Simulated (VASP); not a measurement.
Here is a VASP 6.6.1 calculation.

POSCAR

```
WSO
1.0
    2.9920703912      0.0000000000      0.0000000000
   -1.4960351956      2.5912089687      0.0000000000
    0.0000000000      0.0000000000     30.2124244000
W O S
1 1 1
Direct
    0.3333333333      0.6666666667      0.3030705986
    0.6666666667      0.3333333333      0.3412662347
    0.6666666667      0.3333333333      0.2493352415
```

INCAR.step1

```
SYSTEM = WSO
  PREC = Accurate
  ENCUT = 520
  ISMEAR = 0
  SIGMA = 0.01
  LREAL = .FALSE.
  LASPH = .TRUE.
  NELM = 80
  LDIPOL = .TRUE.
  IDIPOL = 3
  DIPOL = 0.5 0.5 0.298
  NBANDS = 20
  GGA = PE
  ALGO = Normal
  EDIFF = 1E-4
  LWAVE = .TRUE.
  LCHARG = .FALSE.
```

Contents of INCAR.step2:

```
SYSTEM = WSO
  PREC = Accurate
  ENCUT = 520
  EDIFF = 1E-6
  ISMEAR = 0
  SIGMA = 0.01
  LREAL = .FALSE.
  LASPH = .TRUE.
  NELM = 80
  ALGO = Normal
  ISIF = 2
  LWAVE = .FALSE.
  LCHARG = .FALSE.
  LDIPOL = .TRUE.
  IDIPOL = 3
  DIPOL = 0.5 0.5 0.298
  METAGGA = R2SCAN
  LMIXTAU = .TRUE.
  NBANDS = 20
  ISTART = 1
```

Contents of KPOINTS:

```
Automatic mesh
0
G
  9 9 1
  0 0 0
```

Potentials or basis: VASP PAW PBE potentials, release 64 (W_sv, O, S).

Run with:

```bash
$ cat potpaw_PBE.64/W_sv/POTCAR potpaw_PBE.64/O/POTCAR potpaw_PBE.64/S/POTCAR > POTCAR
$ cp INCAR.step1 INCAR
$ mpirun -np 1 vasp_std > vasp.out
$ cp INCAR.step2 INCAR
$ mpirun -np 1 vasp_std > vasp.out
```

Task: Predict the band gap on the k mesh.

Result: 1.66 eV (least direct gap 2.57 eV).

Task: Estimate the largest force.

Result: 0.204 eV/Å.

Forces in eV/Å, atoms in the order of the input:
```
W    0.000  0.000 -0.169
O    0.000  0.000  0.204
S    0.000  0.000 -0.036
```

Caveat: the PAW data sets were made with another functional, which shifts forces and pressure a little; spin-orbit coupling is left out, which moves the levels of the heavy elements.

The r2SCAN single point behind this (3 atoms in its input) took 12 min of wall time on one MPI rank of Intel Xeon 8259CL. The host was shared, so the time is rough.
